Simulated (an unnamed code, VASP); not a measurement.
**BaTiO3 in VASP and in the unnamed code**

```
Ba Ti O
1.0
     3.97678    0.02238    0.00500
     0.01108    3.97382    0.06661
     0.00623   -0.01562    4.11730
Ba Ti O
1 1 3
Direct
  0.02514 0.99307 0.00049
  0.50606 0.48827 0.50003
  0.49999 0.47391 0.01513
  0.00893 0.49070 0.49745
  0.50751 0.99611 0.49639
```

Alike in both runs: task single point; functional PBE; k mesh 4 × 4 × 4; occupations gaussian, width 0.1 eV; no spin polarisation.

|  | VASP | unnamed code |
| --- | --- | --- |
| version | VASP 6.6.1 | unnamed code |
| potentials or method | VASP PAW PBE potentials, release 64 (Ba_sv, Ti_sv, O) | scalar-relativistic, plane waves, PAW |
| plane-wave cutoff (eV) | 600 | 420 |
| valence electrons in the cell | 40 | 40 |

|  | VASP | unnamed code | unnamed code less VASP |
| --- | --- | --- | --- |
| gap on the k mesh at the Fermi level (eV) | 1.64 | 1.70 | +0.057 |
| least direct gap on the mesh (eV) | 1.82 | 1.85 | +0.025 |
| pressure (GPa) | 2.1 | 0.6 | -1.56 |
| traceless stress, the component that is largest in VASP (GPa) | -4.03 | -3.87 | +0.163 |
| rms of the force components (eV/Å) | 0.302 | 0.290 | -0.0124 |

Atom by atom the forces differ by 0.022 eV/Å (rms over components). With one functional, cell and mesh, what is left measures potentials, basis and numerics.

Spin-orbit coupling is off throughout.

Cost of the runs:

- unnamed code: 4.2 s of wall time on 1 thread of an Intel Xeon Platinum 8559C (Emerald Rapids), started by `dft run input.yaml --threads 1 --pin off --max-ram 3072MiB --backend cpu --events-out ev --progress --plain --runs-dir out`.

Each time is that of a single run on a host shared with other jobs, which can slow it. A time includes anything else that the run computed. The unnamed code was a development build. These times show the scale of the cost.
